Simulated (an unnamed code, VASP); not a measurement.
Two plane-wave programs on TiCo

```
CELL_PARAMETERS angstrom
2.93850 0.00000 0.00000
0.00000 2.93850 0.00000
0.00000 0.00000 2.93850
ATOMIC_POSITIONS crystal
Ti 0.00000 0.93194 0.00000
Co 0.50000 0.55528 0.50000
```

Change from the starting cell: mode 4 (235.3 1/cm) frozen in, largest displacement -0.200 Å.

Alike in both runs: task single point; functional PBEsol; k mesh 20 × 20 × 20; occupations gaussian, width 0.15 eV; collinear spin.

|  | VASP | unnamed code |
| --- | --- | --- |
| version | VASP 6.6.1 | unnamed code |
| potentials or method | VASP PAW PBE potentials, release 64 (Ti_sv, Co) | scalar-relativistic, plane waves, PAW |
| plane-wave cutoff (eV) | 520 | 420 |
| valence electrons in the cell | 21 | 29 |

|  | VASP | unnamed code | unnamed code less VASP |
| --- | --- | --- | --- |
| gap on the k mesh at the Fermi level (eV) | none | none | - |
| pressure (GPa) | 6.1 | 6.5 | +0.45 |
| traceless stress, the component that is largest in VASP (GPa) | -5.52 | -5.56 | -0.044 |
| rms of the force components (eV/Å) | 0.848 | 0.853 | +0.0050 |
| net moment per atom (μB) | 0.15 | 0.18 | +0.033 |
| size of the moment on the site where the two differ most (μB) | 0.25 | 0.31 | +0.056 |

VASP's potentials were made for PBE, not for PBEsol. Site moments also hang on the region over which each program counts them. Atom by atom the forces differ by 0.005 eV/Å (rms over components). A gap of «none» marks a metal or a gap that the smearing closes. The functional is the same, so the differences come from potentials, cutoffs and numerics. VASP's potentials hold 21 valence electrons a cell and the unnamed code's 29, so a difference there can come from the potentials and not from the codes.

How long it took:

- unnamed code: 36 s of wall time on 2 threads of an Intel Xeon 6975P-C (Granite Rapids), started by `dft run input.yaml --threads 2 --pin off --max-ram 5120MiB --backend cpu --events-out ev --progress --plain --runs-dir out`.

Each time is that of a single run on a shared host, so it is rough. A run may also have computed things that aren't shown. The unnamed code was a development build. These times show the scale of the cost.
